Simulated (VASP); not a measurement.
A run of VASP 6.6.1:

Contents of INCAR:

```
PREC = Accurate
ENCUT = 600
EDIFF = 1E-6
ISMEAR = -1
SIGMA = 0.05
LREAL = F
LASPH = T
NELM = 120
ALGO = Normal
ISIF = 2
LWAVE = F
LCHARG = F
GGA = PE
NBANDS = 16
GGA_COMPAT = F
```

Contents of KPOINTS:

```
Automatic mesh
0
Gamma
  10 10 10
```

The input POSCAR:

```
NbC
1.0
    0.0000000000      2.2783758323      2.2783758323
    2.2783758323      0.0000000000      2.2783758323
    2.2783758323      2.2783758323      0.0000000000
Nb C
1 1
Direct
    0.0000000000      0.0000000000      0.0000000000
    0.5000000000      0.5000000000      0.5000000000
```

Potentials or basis: VASP PAW PBE potentials, release 64 (Nb_sv, C).

Command:

```sh
$ cat potpaw_PBE.64/Nb_sv/POTCAR potpaw_PBE.64/C/POTCAR > POTCAR
$ mpirun -np 1 vasp_std > vasp.out
```

Hardware: 1 thread of AMD EPYC 7R43 64-Core Processor (Zen 3), with other jobs on the host.

Q: How long does it take, and how much memory?

A: It took 42 s on 1 thread of AMD EPYC 7R43 64-Core Processor (Zen 3) (shared host), peak memory 0.14 GiB. Counts: scf iterations 14, k points 47.
